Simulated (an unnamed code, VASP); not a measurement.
**Two plane-wave programs on TiO2**

```
Ti O
1.0
     2.74181   -2.74188   -0.02046
     2.74181    2.74188   -0.02046
    -2.70461    0.00000    4.98725
Ti O
2 4
Direct
  0.12501 0.87499 0.25000
  0.87499 0.12501 0.75000
  0.32409 0.07411 0.64818
  0.67591 0.92589 0.35182
  0.92589 0.67591 0.85182
  0.07411 0.32409 0.14818
```

Alike in both runs: task single point; functional PBE; k mesh 6 × 6 × 6; occupations gaussian, width 0.05 eV; no spin polarisation; Hubbard terms Ti d U = 4.0 eV.

|  | VASP | unnamed code |
| --- | --- | --- |
| version | VASP 6.6.1 | unnamed code |
| potentials or method | VASP PAW PBE potentials, release 64 (Ti_sv, O) | scalar-relativistic, plane waves, PAW |
| plane-wave cutoff (eV) | 520 | 520 |
| valence electrons in the cell | 48 | 48 |

```csv
,VASP,unnamed code,unnamed code less VASP
gap on the k mesh at the Fermi level (eV),2.67,2.67,-0.006
least direct gap on the mesh (eV),2.87,2.84,-0.025
pressure (GPa),-1.7,-5.4,-3.62
"traceless stress, the component that is largest in VASP (GPa)",4.74,4.59,-0.155
rms of the force components (eV/Å),0.396,0.309,-0.0866
```

The programs project onto different local orbitals, so the same U acts differently, and such runs can settle in different states. Atom by atom the forces differ by 0.087 eV/Å (rms over components).

Cost of the runs:

- unnamed code: 9.8 s of wall time on 4 threads of an Arm Neoverse N1, started by `dft run input.yaml --threads 4 --pin off --max-ram 8192MiB --backend cpu --events-out ev --progress --plain --runs-dir out`.

Each time is that of a single run on a shared host, so it is rough. A run may also have computed things that aren't shown. The unnamed code was a development build. These times show the scale of the cost.
